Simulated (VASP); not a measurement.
A run of VASP 6.6.1 is set up as follows.

The input INCAR:

```
  ALGO = Normal
  EDIFF = 1E-6
  ENCUT = 520
  GGA = PE
  GGA_COMPAT = F
  ISIF = 2
  ISMEAR = -1
  LASPH = T
  LCHARG = F
  LREAL = Auto
  LWAVE = F
  NBANDS = 82
  NELM = 120
  PREC = Accurate
  SIGMA = 0.01
```

The input KPOINTS:

```
k-points
0
Gamma
  1 1 1
```

Contents of POSCAR:

```
Mg16O15
1.0
   -4.2536075190      4.2536075190      4.2536075190
    4.2536075190     -4.2536075190      4.2536075190
    4.2536075190      4.2536075190     -4.2536075190
Mg O
16 15
Direct
   -0.0000209557     -0.0010130237     -0.0012600651
   -0.0002503989      0.2487726730      0.7483860413
    0.0000397595      0.4990041654      0.4985760605
    0.0000431386      0.7491890920      0.2485266163
    0.2500727301     -0.0008115194      0.7489859483
    0.2488313232      0.2477864362      0.4988777105
    0.2488417042      0.4991689576      0.2473441529
    0.2500629502      0.7487447896     -0.0016076827
    0.5001246262     -0.0008803018      0.4988019001
    0.5001959545      0.2480447906      0.2476986756
    0.5001733167      0.4990203449     -0.0016131163
    0.5000547375      0.7501404750      0.7496045823
    0.7499148055     -0.0010753705      0.2485869094
    0.7500826027      0.2491803304     -0.0012883208
    0.7509400923      0.4991086912      0.7494436239
    0.7512246123      0.7499251723      0.4985506540
    0.0001807998     -0.0008800819      0.4988377589
   -0.0014878934      0.2483274626      0.2479352264
   -0.0001002063      0.4990845600     -0.0016041368
    0.0019727852      0.7500674101      0.7496491833
    0.2492769567     -0.0025309790      0.2479241457
    0.2493899932      0.2485979448     -0.0025816164
    0.2491754352      0.4988881105      0.7493438059
    0.2493927651      0.7499998937      0.4986809145
    0.5001361994     -0.0009193573     -0.0011846751
    0.5000287683      0.2483510841      0.7498552564
    0.4999407292      0.7495977463      0.2476066868
    0.7508967412      0.0008498267      0.7495046571
    0.7508891831      0.2481147728      0.4985862022
    0.7511230926      0.4993144168      0.2478759857
    0.7509860242      0.7501989921      0.0005765406
```

Potentials or basis: VASP PAW PBE potentials, release 64 (Mg, O).

The run is started by

```sh
$ cat potpaw_PBE.64/Mg/POTCAR potpaw_PBE.64/O/POTCAR > POTCAR
$ mpirun -np 1 vasp_gam > vasp.out
```

Question: Predict the band gap on the k mesh.

Answer: 3.81 eV.

Question: Estimate the largest force.

Answer: 0.421 eV/Å.

Question: Estimate the pressure.

Answer: 0.8 GPa.

Forces on the atoms (eV/Å):
```
Mg   0.008  0.003  0.016
Mg   0.012  0.015  0.009
Mg  -0.003  0.004  0.009
Mg  -0.002  0.015 -0.001
Mg  -0.009  0.000  0.004
Mg  -0.008 -0.013 -0.390
Mg  -0.005 -0.395 -0.005
Mg   0.020  0.001  0.000
Mg  -0.006 -0.009 -0.005
Mg  -0.406 -0.011 -0.008
Mg   0.020  0.006 -0.016
Mg   0.409 -0.001  0.000
Mg   0.003  0.001  0.005
Mg  -0.002  0.006  0.000
Mg   0.003  0.421 -0.003
Mg   0.010 -0.010  0.409
O    0.001 -0.006 -0.007
O    0.003  0.181  0.181
O    0.004  0.004 -0.004
O   -0.003 -0.192 -0.193
O    0.180  0.004  0.182
O    0.162  0.178 -0.006
O   -0.177 -0.001  0.192
O   -0.180  0.183 -0.007
O   -0.001 -0.008  0.003
O   -0.016 -0.191  0.196
O    0.013  0.188 -0.174
O   -0.191  0.005 -0.189
O    0.189 -0.187  0.001
O    0.175  0.006 -0.196
O   -0.201 -0.194 -0.003
```

Caveat: the k points lie up to 1.04 Å⁻¹ apart.

Cost: the PBE single point behind this (31 atoms in its input) took 2.4 min of wall time on one MPI rank of Intel Xeon 8259CL. The host was shared with other jobs.
